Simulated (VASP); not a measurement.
Input of a VASP 6.6.1 run:

The input INCAR:

```
SYSTEM = Cu
ALGO = Normal
EDIFF = 1E-7
EDIFFG = -0.001
ENCUT = 600
GGA = PS
GGA_COMPAT = .FALSE.
IBRION = 2
ISIF = 3
ISMEAR = -1
LASPH = .TRUE.
LCHARG = .FALSE.
LREAL = .FALSE.
LWAVE = .FALSE.
NELM = 120
NELMIN = 4
NSW = 80
PREC = Accurate
SIGMA = 0.15
```

KPOINTS

```
k-points
0
G
  20 20 20
  0 0 0
```

The input POSCAR:

```
Cu
1.0
    0.0000000000      1.7817854028      1.7817854028
    1.7817854028      0.0000000000      1.7817854028
    1.7817854028      1.7817854028      0.0000000000
Cu
1
Direct
    0.0000000000      0.0000000000      0.0000000000
```

Potentials or basis: VASP PAW PBE potentials, release 64 (Cu).

Run with:

```console
$ cat potpaw_PBE.64/Cu/POTCAR > POTCAR
$ mpirun -np 1 vasp_std > vasp.out
```

Task: Predict the space group after relaxing (to 0.1 Å).

Result: Fm-3m (No. 225).

Task: What does it give for the relaxed cell?

Result: a = 2.524 Å, b = 2.524 Å, c = 2.524 Å, α = 60.00°, β = 60.00°, γ = 60.00°.

Task: What does it give for the band gap on the k mesh?

Result: Zero (an odd number of electrons rules out a gap without spin polarisation).

Task: Estimate the relaxed volume.

Result: 11.37 Å³/atom.

Final structure:
```
Cu
1.0
     0.00000    1.78486    1.78486
     1.78486    0.00000    1.78486
     1.78486    1.78486    0.00000
Cu
1
Direct
  0.00000 0.00000 0.00000
```

Caveat: the PAW data sets were made with another functional, which shifts forces and pressure a little. Zero-point motion and thermal expansion aren't in these numbers.

Timing: the PBEsol cell relaxation behind this needed 55 s of wall time on one MPI rank of Intel Xeon 8481C. The host was shared, so the time is rough.
